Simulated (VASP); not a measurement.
Set up this calculation in VASP 6.6.1, as the native input.

| Quantity | Value |
| --- | --- |
| Task | single point |
| Functional | PBEsol |
| Potentials or basis | VASP PAW PBE potentials, release 64 (Si, O) |
| Cutoff | 520 eV |
| k mesh | 6 × 6 × 4 |
| Occupations | gaussian, width 0.02 eV |
| Spin | no spin polarisation |
| Dipole correction | no |
| Further INCAR settings | ALGO = Normal; EDIFF = 1e-06; NBANDS = 44 |

The structure of SiO2 lies in POSCAR:

```
SiO2
1.0
    5.1031981869      0.0000000000      0.0000000000
    0.0000000000      5.1031981869      0.0000000000
    0.0000000000      0.0000000000      7.0526286653
Si O
4 8
Direct
    0.2084900350      0.2084900350      0.0000000000
    0.2915099650      0.7084900350      0.7500000000
    0.7084900350      0.2915099650      0.2500000000
    0.7915099650      0.7915099650      0.5000000000
    0.5880820227      0.7419582626      0.6722882753
    0.4119179773      0.2580417374      0.1722882753
    0.7419582626      0.5880820227      0.3277117247
    0.2419582626      0.9119179773      0.9222882753
    0.2580417374      0.4119179773      0.8277117247
    0.0880820227      0.7580417374      0.5777117247
    0.9119179773      0.2419582626      0.0777117247
    0.7580417374      0.0880820227      0.4222882753
```

The input as run:

INCAR

```
PREC = Accurate
ENCUT = 520
EDIFF = 1E-6
ISMEAR = 0
SIGMA = 0.02
LREAL = F
LASPH = T
NELM = 60
ALGO = Normal
ISIF = 2
LWAVE = F
LCHARG = T
GGA = PS
LELF = T
LVHAR = T
NBANDS = 44
```

KPOINTS

```
Automatic mesh
0
Gamma
  6 6 4
```

Potentials or basis: VASP PAW PBE potentials, release 64 (Si, O).

Command:

```bash
$ cat potpaw_PBE.64/Si/POTCAR potpaw_PBE.64/O/POTCAR > POTCAR
$ mpirun -np 1 vasp_std > vasp.out
```

It gave:

| Quantity | Value |
| --- | --- |
| Pressure | 0.0 GPa |
| Largest force | 0.024 eV/Å |
| Band gap on the k mesh | 5.52 eV |

Caveat: the PAW data sets were made with another functional, which shifts forces and pressure a little.

Run time: 3.3 min on 1 thread of Intel(R) Xeon(R) Platinum 8259CL CPU @ 2.50GHz (Skylake/Cascade Lake), on a shared host, peak memory 0.38 GiB.
